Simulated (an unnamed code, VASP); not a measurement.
# Bi: VASP beside the unnamed code

File INCAR:

```
PREC = Accurate
ENCUT = 600
EDIFF = 1E-6
ISMEAR = -1
SIGMA = 0.1
LREAL = F
LASPH = T
NELM = 80
ALGO = Normal
ISIF = 3
LWAVE = F
LCHARG = F
GGA = B5
ALDAX = 1.0
AGGAX = 1.0
AGGAC = 1.0
ALDAC = 0.0
IBRION = 2
NSW = 80
EDIFFG = -0.01
```

The input KPOINTS:

```
Automatic mesh
0
Gamma
  10 10 6
```

Contents of POSCAR:

```
Bi
1.0
    3.5579831475      0.0000000000      0.0000000000
   -1.7789915738      3.0813037920      0.0000000000
    0.0000000000      0.0000000000      5.8101864799
Bi
2
Direct
    0.3333333333      0.6666666667      0.2500000000
    0.6666666667      0.3333333333      0.7500000000
```

Input for the unnamed code:

```yaml
crystal:
  lattice:
    - [3.5579831475, 0.0, 0.0]
    - [-1.7789915738, 3.081303792, 0.0]
    - [0.0, 0.0, 5.8101864799]
  atoms:
    - { symbol: Bi, position: [0.3333333333, 0.6666666667, 0.25] }
    - { symbol: Bi, position: [0.6666666667, 0.3333333333, 0.75] }
hamiltonian:
  xc: blyp
  pseudopotentials:
    kind: paw
    paw:
      Bi: "pseudopotentials/Bi.paw"
basis:
  ecutwfc: 420
  fft_grid_basis: typed
kpoints:
  mp_grid: { grid: [10, 10, 6], shift: [0, 0, 0] }
magnetization:
  spin_polarized: false
scf:
  occupations: { method: fermi_dirac, width: 0.1 }
relax:
  max_steps: 60
  f_tol: 0.01
  cell: {}
output:
  write_density: true
  write_potential: true
  elf: true
  volumetric_format: npy
```

Alike in both runs: task relaxation of cell and atoms; functional BLYP; k mesh 10 × 10 × 6; occupations fermi-dirac, width 0.1 eV; no spin polarisation.

```csv
,VASP,unnamed code
version,VASP 6.6.1,unnamed code
potentials or method,"VASP PAW PBE potentials, release 64 (Bi_d)","plane waves (420 eV) with PAW, scalar-relativistic"
plane-wave cutoff (eV),600,420
valence electrons in the cell,30,30
```

The unnamed code gave:

```
relaxed volume (Å³/atom)                                                      : 34.29
relaxed length of the cell vector where the two differ most in proportion (Å) : 6.020
```

Task: What did VASP give for the same quantities?

Result: Relaxed volume (Å³/atom): 34.34; relaxed length of the cell vector where the two differ most in proportion (Å): 6.023.

VASP's potentials were made for PBE, not for BLYP.

Spin-orbit coupling is off throughout.
